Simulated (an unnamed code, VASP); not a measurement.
One calculation of Y8CO, two programs

Contents of INCAR:

```
PREC = Accurate
ENCUT = 520
EDIFF = 1E-6
ISMEAR = 0
SIGMA = 0.1
LREAL = False
LASPH = True
NELM = 80
ALGO = Normal
ISIF = 2
LWAVE = False
LCHARG = False
LDIPOL = True
IDIPOL = 3
DIPOL = 0.5 0.5 0.321
GGA = PE
NBANDS = 60
```

The input KPOINTS:

```
Automatic mesh
0
Gamma
  4 5 1
```

POSCAR

```
Y8CO
1.0
    7.3129608291      0.0000000000      0.0000000000
    0.0000000000      5.6740148963      0.0000000000
    0.0000000000      0.0000000000     21.9980757826
Y C O
8 1 1
Direct
    0.0000000000      0.7500000000      0.1818340858
    0.5000000000      0.7500000000      0.1818340858
    0.2500000000      0.2500000000      0.2298171451
    0.7500000000      0.2500000000      0.2298171451
    0.2500000000      0.7500000000      0.3130925676
    0.7500000000      0.7500000000      0.3130925676
    0.0000000000      0.2500000000      0.3635806996
    0.5000000000      0.2500000000      0.3635806996
    0.5000000000      0.2500000000      0.4908645597
    0.5000000000      0.2500000000      0.5435964446
```

Input for the unnamed code:

```yaml
crystal:
  lattice:
    - [7.3129608291, 0.0, 0.0]
    - [0.0, 5.6740148963, 0.0]
    - [0.0, 0.0, 21.9980757826]
  atoms:
    - { symbol: "Y", position: [0.0, 0.75, 0.1818340858] }
    - { symbol: "Y", position: [0.5, 0.75, 0.1818340858] }
    - { symbol: "Y", position: [0.25, 0.25, 0.2298171451] }
    - { symbol: "Y", position: [0.75, 0.25, 0.2298171451] }
    - { symbol: "Y", position: [0.25, 0.75, 0.3130925676] }
    - { symbol: "Y", position: [0.75, 0.75, 0.3130925676] }
    - { symbol: "Y", position: [0.0, 0.25, 0.3635806996] }
    - { symbol: "Y", position: [0.5, 0.25, 0.3635806996] }
    - { symbol: C, position: [0.5, 0.25, 0.4908645597] }
    - { symbol: O, position: [0.5, 0.25, 0.5435964446] }
basis:
  ecutwfc: 420
kpoints:
  mp_grid: { grid: [4, 5, 1] }
hamiltonian:
  xc: pbe
scf:
  occupations: { method: gaussian, width: 0.1 }
output:
  forces: true
  eigenvalues: true
efield:
  axis: 3
  dipole_correction: true
  ramp_width: 0.04
```

Alike in both runs: task single point; functional PBE; k mesh 4 × 5 × 1; occupations gaussian, width 0.1 eV; no spin polarisation.

|  | VASP | unnamed code |
| --- | --- | --- |
| version | VASP 6.6.1 | unnamed code |
| potentials or method | VASP PAW PBE potentials, release 64 (Y_sv, C, O) | scalar-relativistic, plane waves, PAW |
| plane-wave cutoff (eV) | 520 | 420 |
| valence electrons in the cell | 98 | 98 |

|  | VASP | unnamed code | unnamed code less VASP |
| --- | --- | --- | --- |
| gap on the k mesh at the Fermi level (eV) | none | none | - |
| rms of the force components (eV/Å) | 0.183 | 0.325 | +0.1424 |

Atom by atom the forces differ by 0.206 eV/Å (rms over components). A gap of «none» marks a metal or a gap that the smearing closes. One of these differences is far larger than is usual between the two programs; its cause wasn't traced.

Noted on VASP's run: the standard files for N, O and F lose accuracy on very short bonds.

How long it took:

|  | unnamed code | VASP |
| --- | --- | --- |
| wall time | 7.4 s | not given |
| run on | 4 threads | 1 core |
| processor | Intel Xeon Platinum 8488C (Sapphire Rapids) | Intel Xeon 6975P-C (Granite Rapids) |
| launch command | `dft run input.yaml --threads 4 --pin off --max-ram 12288MiB --backend cpu --events-out ev --progress --plain --runs-dir out` | `mpirun -np 1 vasp_std > vasp.out` |

Each time is that of a single run on a host shared with other jobs, which can slow it. A run may also have computed things that aren't shown. The unnamed code was a development build. These times show the scale of the cost.
